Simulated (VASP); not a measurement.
# CuO (P-1) in VASP: settings compared

The runs below take CuO through single point, with r2SCAN, PBEsol.

Everything below comes from runs of VASP 6.6.1. Logs are shortened: lines on timing, memory, paths and dates and some standing lists are left out, and cuts for length are marked.

**1. The cell of the first run**

The typed cell holds 4 atoms: a = 2.880 Å, b = 2.880 Å, c = 5.176 Å, α = 89.81°, β = 89.81°, γ = 89.22°.

**2. Single point, r2SCAN**

POSCAR reads:

```
CuO
1.0
    2.8795009639      0.0000000000      0.0000000000
    0.0390727580      2.8792794796      0.0000000000
    0.0174953863      0.0172449008      5.1763391994
Cu O
2 2
Direct
    0.0000000000      0.5000000000      0.0000000000
    0.5000000000      0.0000000000      0.5000000000
    0.9984239700      0.0016717800      0.7498871000
    0.0015760300      0.9983282200      0.2501129000
```

INCAR.step1 reads:

```
SYSTEM = CuO
PREC     = Accurate       ! precision mode
ENCUT    = 900            ! plane-wave cutoff, eV
ISMEAR   = -1             ! smearing method
SIGMA    = 0.05           ! smearing width, eV
LREAL    = .FALSE.        ! projectors in reciprocal space
LASPH    = .TRUE.         ! aspherical terms in the spheres
NELM     = 120            ! most SCF steps
NBANDS   = 33             ! bands
GGA      = PE             ! functional
ALGO     = Normal         ! electronic algorithm
EDIFF    = 1E-5           ! SCF threshold, eV
LWAVE    = .TRUE.         ! write WAVECAR
LCHARG   = .FALSE.        ! write CHGCAR
GGA_COMPAT= .FALSE.
```

INCAR.step2 reads:

```
SYSTEM = CuO
PREC     = Accurate       ! precision mode
ENCUT    = 900            ! plane-wave cutoff, eV
EDIFF    = 1E-6           ! SCF threshold, eV
ISMEAR   = -1             ! smearing method
SIGMA    = 0.05           ! smearing width, eV
LREAL    = .FALSE.        ! projectors in reciprocal space
LASPH    = .TRUE.         ! aspherical terms in the spheres
NELM     = 120            ! most SCF steps
ALGO     = Normal         ! electronic algorithm
ISIF     = 2              ! what is computed and relaxed
LWAVE    = .FALSE.        ! write WAVECAR
LCHARG   = .FALSE.        ! write CHGCAR
METAGGA  = R2SCAN         ! meta-GGA
LMIXTAU  = .TRUE.       
NBANDS   = 33             ! bands
ISTART   = 1            
GGA_COMPAT= .FALSE.
```

KPOINTS reads:

```
Automatic mesh
0
G
  5 5 3
  0 0 0
```

Potentials or basis: VASP PAW PBE potentials, release 64 (Cu_sv_GW, O).

The run is started by

```console
cat potpaw_PBE.64/Cu_sv_GW/POTCAR potpaw_PBE.64/O/POTCAR > POTCAR
cp INCAR.step1 INCAR
mpirun -np 1 vasp_std > vasp.out
cp INCAR.step2 INCAR
mpirun -np 1 vasp_std > vasp.out
```

OUTCAR:

```text
SYSTEM = CuO
   PREC = Accurate
   ENCUT = 900
   EDIFF = 1E-6
   ISMEAR = -1
   LREAL = .FALSE.
   LASPH = .TRUE.
   NELM = 120
   ISIF = 2
   METAGGA = R2SCAN
   ISTART = 1

 ion  position               nearest neighbor table
   1  0.000  0.500  0.000-   3 1.94   4 1.94   3 1.94   4 1.94
   2  0.500  0.000  0.500-   3 1.94   4 1.94   4 1.94   3 1.94
   3  0.998  0.002  0.750-   2 1.94   2 1.94   1 1.94   1 1.94
   4  0.002  0.998  0.250-   2 1.94   2 1.94   1 1.94   1 1.94

  LATTYP: Found a base centered monoclinic cell.
 ALAT       =    11.1169163425
 B/A-ratio  =     0.3638182808
 C/A-ratio  =     0.4656324948
 COS(beta)  =    -0.9295148209

  Lattice vectors:

 A1 = (   2.8620055776,  -0.0172449008,  -5.1763391994)
 A2 = (   0.0215773717,   2.8620345788,  -5.1763391994)
 A3 = (   0.0174953863,   0.0172449008,   5.1763391994)

Analysis of symmetry for initial positions (statically):
=====================================================================
 Subroutine PRICEL returns:
 Original cell was already a primitive cell.

 Routine SETGRP: Setting up the symmetry group for a
 base centered monoclinic supercell.

 Subroutine GETGRP returns: Found  2 space group operations
 (whereof  2 operations were pure point group operations)
 out of a pool of  4 trial point group operations.

The static configuration has the point symmetry S_2 .

Analysis of symmetry for dynamics (positions and initial velocities):
=====================================================================
 Subroutine PRICEL returns:
 Original cell was already a primitive cell.

 Routine SETGRP: Setting up the symmetry group for a
 base centered monoclinic supercell.

 Subroutine GETGRP returns: Found  2 space group operations
 (whereof  2 operations were pure point group operations)
 out of a pool of  4 trial point group operations.

The dynamic configuration has the point symmetry S_2 .

 Subroutine INISYM returns: Found  2 space group operations
 (whereof  2 operations are pure point group operations),
 and found     1 'primitive' translations

----------------------------------------------------------------------------------------

                                     Primitive cell

  volume of cell :      42.9164

  direct lattice vectors                    reciprocal lattice vectors
     2.879500964  0.000000000  0.000000000     0.347282398 -0.004712735 -0.001158071
     0.039072758  2.879279480  0.000000000     0.000000000  0.347309112 -0.001157055
     0.017495386  0.017244901  5.176339199     0.000000000  0.000000000  0.193186722

  length of vectors
     2.879500964  2.879544582  5.176397491     0.347316304  0.347311040  0.193186722

  position of ions in fractional coordinates (direct lattice)
     1.000000000  0.500000000  0.000000000
     0.500000000  0.000000000  0.500000000
     0.998423970  0.001671780  0.749887100
     0.001576030  0.998328220  0.250112900

  ion indices of the primitive-cell ions
   primitive index   ion index
                 1           1
                 2           2
                 3           3
                 4           4

----------------------------------------------------------------------------------------

 KPOINTS: Automatic mesh

Automatic generation of k-mesh.
 Grid dimensions read from file:
 generate k-points for:    5    5    3

 Generating k-lattice:

  Cartesian coordinates                     Fractional coordinates (reciprocal lattice)
     0.069456480 -0.000942547 -0.000231614     0.200000000 -0.000000000  0.000000000
     0.000000000  0.069461822 -0.000231411     0.000000000  0.200000000  0.000000000
     0.000000000  0.000000000  0.064395574     0.000000000  0.000000000  0.333333333

  Length of vectors
     0.069463261  0.069462208  0.064395574

  Shift w.r.t. Gamma in fractional coordinates (k-lattice)
     0.000000000  0.000000000  0.000000000

 Subroutine IBZKPT returns following result:
 ===========================================

 Found     38 irreducible k-points:

 Following reciprocal coordinates:
            Coordinates               Weight
  0.000000  0.000000  0.000000      1.000000
  0.200000  0.000000 -0.000000      2.000000
  0.000000 -0.200000  0.000000      2.000000
  0.400000  0.000000 -0.000000      2.000000
  0.000000 -0.400000  0.000000      2.000000
  0.200000  0.200000  0.000000      2.000000
[... 16 lines left out ...]
  0.200000  0.200000  0.333333      2.000000
  0.400000  0.200000  0.333333      2.000000
 [... further k-points ...]
   k-points           NKPTS =     38   k-points in BZ     NKDIM =     38   number of bands    NBANDS=     33
   number of dos      NEDOS =    301   number of ions     NIONS =      4
   total plane-waves  NPLWV =  42336
   dimension x,y,z NGX =    28 NGY =   28 NGZ =   54
   dimension x,y,z NGXF=    56 NGYF=   56 NGZF=  108
   ions per type =               2   2
   NGX,Y,Z   is equivalent  to a cutoff of  16.17, 16.17, 17.34 a.u.
   NGXF,Y,Z  is equivalent  to a cutoff of  32.33, 32.33, 34.69 a.u.
 SYSTEM =  CuO
   PREC   = accura    normal or accurate (medium, high low for compatibility)
   ISTART =      1    job   : 0-new  1-cont  2-samecut
   ICHARG =      0    charge: 1-file 2-atom 10-const
   ISPIN  =      1    spin polarized calculation?
   LNONCOLLINEAR =      F non collinear calculations
   LSORBIT =      F    spin-orbit coupling
   LASPH  =      T    aspherical Exc in radial PAW
   ENCUT  =  900.0 eV  66.15 Ry    8.13 a.u.   7.04  7.04 12.66*2*pi/ulx,y,z
   NELM   =    120;   NELMIN=  2; NELMDL=  0     # of ELM steps
   EDIFF  = 0.1E-05   stopping-criterion for ELM
   LREAL  =      F    real-space projection
   EDIFFG = 0.1E-04   stopping-criterion for IOM
   NSW    =      0    number of steps for IOM
   IBRION =     -1    ionic relax: 0-MD 1-quasi-New 2-CG
   NFREE  =      0    steps in history (QN), initial steepest desc. (CG)
   ISIF   =      2    stress and relaxation
   ISYM   =      2    0-nonsym 1-usesym 2-fastsym
   POTIM  = 0.5000    time-step for ionic-motion
   TEBEG  =    0.0;   TEEND  =   0.0 temperature during run
   PSTRESS=    0.0 pullay stress
   NELECT =      50.0000    total number of electrons
   NUPDOWN=      -1.0000    fix difference up-down
   EMIN   =  10.00;   EMAX   =-10.00  energy-range for DOS
   EFERMI =   0.00;   METHOD = LEGACY
   ISMEAR =    -1;   SIGMA  =   0.05  broadening in eV -4-tet -1-fermi 0-gaus
   EFERMI_NEDOS =   21; number of points for ismear=-14 and -15
   IALGO  =     38    algorithm
   IMIX   =      4    mixing-type and parameters
     AMIX     =   0.40;   BMIX     =  1.00
     AMIX_MAG =   1.60;   BMIX_MAG =  1.00
  volume/ion in A,a.u.               =      10.73        72.40
  Fermi-wavevector in a.u.,A,eV,Ry     =   1.722623  3.255285 40.374336  2.967430
  Thomas-Fermi vector in A             =   2.798653
   LORBIT       =      0    0 simple, 1 ext, 2 COOP (PROOUT), +10 PAW based schemes
   METAGGA = R2SCAN    functional components
   LHFCALC =     F    Hartree Fock is set to
   AEXX    =    0.0000 exact exchange contribution
   IVDW    =     0    specifies the selected vdW correction
   LEPSILON=     F    determine dielectric tensor
   LRPA    =     F    only Hartree local field effects (RPA)
 non-spin polarized calculation
  energy-cutoff  :      900.00
  volume of cell :       42.92
 maximum number of plane-waves:      2644
   NGX = 15   NGY = 15   NGZ = 25

 number of electron      50.0000029 magnetization

 Free energy of the ion-electron system (eV)
  ---------------------------------------------------
  ext. energy  EPLUGINS =         0.00000000
  ---------------------------------------------------
  free energy    TOTEN  =       -36.75070115 eV

  energy without entropy =      -36.73517985  energy(sigma->0) =      -36.74294050

 E-fermi :   5.1692     XC(G=0): -12.5918

 val. band max:        5.0077298610   @ k =  -0.2000   0.2000  -0.3333
 cond. band min:       5.2467525344   @ k =   0.4000   0.2000  -0.3333
 fundamental gap:      0.2390226733
 Fermi energy:         5.1692239814

 k-point     1 :       0.0000    0.0000    0.0000
  band No.  band energies     occupation
      1    -111.6556      2.00000
      2    -111.6515      2.00000
      3     -67.6015      2.00000
      4     -67.5970      2.00000
      5     -67.5668      2.00000
      6     -67.5591      2.00000
[... 25 lines left out ...]
     32      20.5183      0.00000
     33      20.9272      0.00000

 k-point     2 :       0.2000    0.0000   -0.0000
  band No.  band energies     occupation
      1    -111.6554      2.00000
      2    -111.6513      2.00000
      3     -67.6065      2.00000
      4     -67.5967      2.00000
      5     -67.5658      2.00000
      6     -67.5592      2.00000
[... 25 lines left out ...]
     32      20.9426      0.00000
     33      21.1514      0.00000

 k-point     3 :       0.0000   -0.2000    0.0000
  band No.  band energies     occupation
      1    -111.6554      2.00000
      2    -111.6512      2.00000
      3     -67.6020      2.00000
      4     -67.6012      2.00000
      5     -67.5660      2.00000
      6     -67.5590      2.00000
[... 25 lines left out ...]
     32      20.9413      0.00000
     33      21.1850      0.00000

 k-point     4 :       0.4000    0.0000   -0.0000
  band No.  band energies     occupation
      1    -111.6549      2.00000
      2    -111.6509      2.00000
      3     -67.6147      2.00000
      4     -67.5962      2.00000
      5     -67.5638      2.00000
      6     -67.5597      2.00000
[... 25 lines left out ...]
     32      19.1624      0.00000
     33      20.9322      0.00000

 k-point     5 :       0.0000   -0.4000    0.0000
  band No.  band energies     occupation
      1    -111.6550      2.00000
      2    -111.6508      2.00000
      3     -67.6101      2.00000
      4     -67.6007      2.00000
      5     -67.5646      2.00000
      6     -67.5589      2.00000
[... 604 lines left out ...]
 k-point    22 :       0.0000    0.2000   -0.3333
  band No.  band energies     occupation
      1    -111.6554      2.00000
      2    -111.6512      2.00000
      3     -67.6020      2.00000
      4     -67.6012      2.00000
      5     -67.5652      2.00000
      6     -67.5598      2.00000
[... 25 lines left out ...]
     32      19.4347      0.00000
     33      21.3718      0.00000

 k-point    23 :       0.2000    0.2000    0.3333
  band No.  band energies     occupation
      1    -111.6551      2.00000
      2    -111.6510      2.00000
      3     -67.6063      2.00000
      4     -67.6017      2.00000
      5     -67.5645      2.00000
      6     -67.5595      2.00000
[... 25 lines left out ...]
     32      18.0578      0.00000
     33      19.9162      0.00000

 k-point    24 :       0.4000    0.2000    0.3333
  band No.  band energies     occupation
      1    -111.6547      2.00000
      2    -111.6506      2.00000
      3     -67.6144      2.00000
      4     -67.6012      2.00000
      5     -67.5633      2.00000
      6     -67.5592      2.00000
[... 25 lines left out ...]
     32      18.6762      0.00000
     33      20.2370      0.00000

 [... further k-points ...]

------------------------ aborting loop because EDIFF is reached ----------------------------------------

  FORCE on cell =-STRESS in cart. coord.  units (eV):
  Direction    XX          YY          ZZ          XY          YZ          ZX
  --------------------------------------------------------------------------------------
  -------------------------------------------------------------------------------------
  Total       -0.0764388     -0.0860109     -0.6124818     -0.0272510      0.0009042     -0.0028396
  in kB       -2.8536485     -3.2110013    -22.8654628     -1.0173479      0.0337545     -0.1060107
  external PRESSURE =      -9.6433709 kB  Pullay stress =       0.0000000 kB

 VOLUME and BASIS-vectors are now :
 -----------------------------------------------------------------------------
  energy-cutoff  :      900.00
  volume of cell :       42.92
      direct lattice vectors                 reciprocal lattice vectors
     2.879500964  0.000000000  0.000000000     0.347282398 -0.004712735 -0.001158071
     0.039072758  2.879279480  0.000000000     0.000000000  0.347309112 -0.001157055
     0.017495386  0.017244901  5.176339199     0.000000000  0.000000000  0.193186722

 POSITION                                       TOTAL-FORCE (eV/Angst)
 -----------------------------------------------------------------------------------
      0.01954      1.43964      0.00000         0.000000     -0.000000      0.000000
      1.44850      0.00862      2.58817         0.000000      0.000000      0.000000
      2.88815      0.01775      3.88167         0.003995     -0.005525      0.010517
      0.04792      2.87878      1.29467        -0.003995      0.005525     -0.010517
 -----------------------------------------------------------------------------------
    total drift:                                0.000000      0.000000      0.000000

  FREE ENERGIE OF THE ION-ELECTRON SYSTEM (eV)
  ---------------------------------------------------
  free  energy   TOTEN  =       -36.7507011524 eV

  energy  without entropy=      -36.7351798530  energy(sigma->0) =      -36.74294050
```

It took 5.6 min on 1 thread of Intel Xeon Platinum 8488C (Sapphire Rapids), shared host; peak memory 0.28 GiB.

What came out:

```
Free energy            : -36.7507 eV
Pressure               : -1.0 GPa
Largest force          : 0.013 eV/Å
Band gap on the k mesh : zero (bands 25 and 26 overlap by 0.77 eV)
```

Forces in eV/Å, atoms in the order of the input:
```
Cu   0.000  0.000  0.000
Cu   0.000  0.000  0.000
O    0.004 -0.006  0.011
O   -0.004  0.006 -0.011
```

Levels at points of the mesh, in eV from the Fermi level:
```tsv
k point	band 23	band 24	band 25	band 26	band 27	band 28
(0.00, 0.00, 0.00)	-2.62	-2.35	0.59	0.63	1.68	6.54
```

Caveat: the k points lie up to 0.44 Å⁻¹ apart, too coarse for converged energies and pressures of a metal; the PAW data sets were made with another functional, which shifts forces and pressure a little; semilocal functionals often make such compounds metallic where correlation or magnetic order opens a gap, which also shifts bond lengths. With open d or f shells a metallic result of r2SCAN can be an artefact of self-interaction; +U or a hybrid may open a gap.

**3. Single point, PBEsol**

This run uses another cell than the first one, of 11.16 Å³/atom.

INCAR reads:

```
PREC     = Accurate       # precision mode
ENCUT    = 820            # plane-wave cutoff, eV
EDIFF    = 1E-6           # SCF threshold, eV
ISMEAR   = -1             # smearing method
SIGMA    = 0.05           # smearing width, eV
LREAL    = F              # projectors in reciprocal space
LASPH    = T              # aspherical terms in the spheres
NELM     = 120            # most SCF steps
ALGO     = Normal         # electronic algorithm
ISIF     = 2              # what is computed and relaxed
LWAVE    = F              # write WAVECAR
LCHARG   = F              # write CHGCAR
GGA      = PS             # functional
NBANDS   = 33             # bands
GGA_COMPAT= F
```

KPOINTS reads:

```
Automatic mesh
0
Gamma
  9 9 5
```

POSCAR reads:

```
CuO
1.0
    2.9173934799      0.0000000000      0.0000000000
    0.0395869322      2.9171690810      0.0000000000
    0.0177256152      0.0174718334      5.2444567372
Cu O
2 2
Direct
    0.0000000000      0.5000000000      0.0000000000
    0.5000000000      0.0000000000      0.5000000000
    0.9984239700      0.0016717800      0.7498871000
    0.0015760300      0.9983282200      0.2501129000
```

Potentials or basis: VASP PAW PBE potentials, release 64 (Cu_sv_GW, O).

The run is started by

```console
cat potpaw_PBE.64/Cu_sv_GW/POTCAR potpaw_PBE.64/O/POTCAR > POTCAR
mpirun -np 1 vasp_std > vasp.out
```

Wall time 11 min (1 thread of Intel Xeon Platinum 8259CL at 2.50GHz (Skylake/Cascade Lake), shared host); peak memory 0.63 GiB.

It converged, with:

```yaml
Free_energy: -21.6187 eV
Pressure: -8.5 GPa
Largest_force: 0.014 eV/Å
Band_gap_on_the_k_mesh: zero (bands 25 and 26 overlap by 0.91 eV)
```

Forces in eV/Å, atoms in the order of the input:
```
Cu   0.000  0.000  0.000
Cu   0.000  0.000  0.000
O    0.007 -0.009  0.008
O   -0.007  0.009 -0.008
```

Stress tensor (GPa, compression positive):
```
 -6.38  -0.14  -0.04
 -0.14  -6.40  -0.03
 -0.04  -0.03 -12.58
```

Levels at points of the mesh, in eV from the Fermi level:
| k point | band 21 | band 22 | band 23 | band 24 | band 25 | band 26 | band 27 | band 28 | band 29 | band 30 |
| --- | --- | --- | --- | --- | --- | --- | --- | --- | --- | --- |
| (0.00, 0.00, 0.00) | -2.31 | -2.27 | -2.19 | -1.92 | 0.66 | 0.69 | 1.32 | 6.00 | 7.09 | 13.31 |

Caveat: the stress differs along the axes, from -13 to -6 GPa; the PAW data sets were made with another functional, which shifts forces and pressure a little; semilocal functionals often make such compounds metallic where correlation or magnetic order opens a gap, which also shifts bond lengths. With open d or f shells a metallic result of PBEsol can be an artefact of self-interaction; +U or a hybrid may open a gap.

The gap in the log of VASP goes by the Fermi energy; the results here count the filled bands.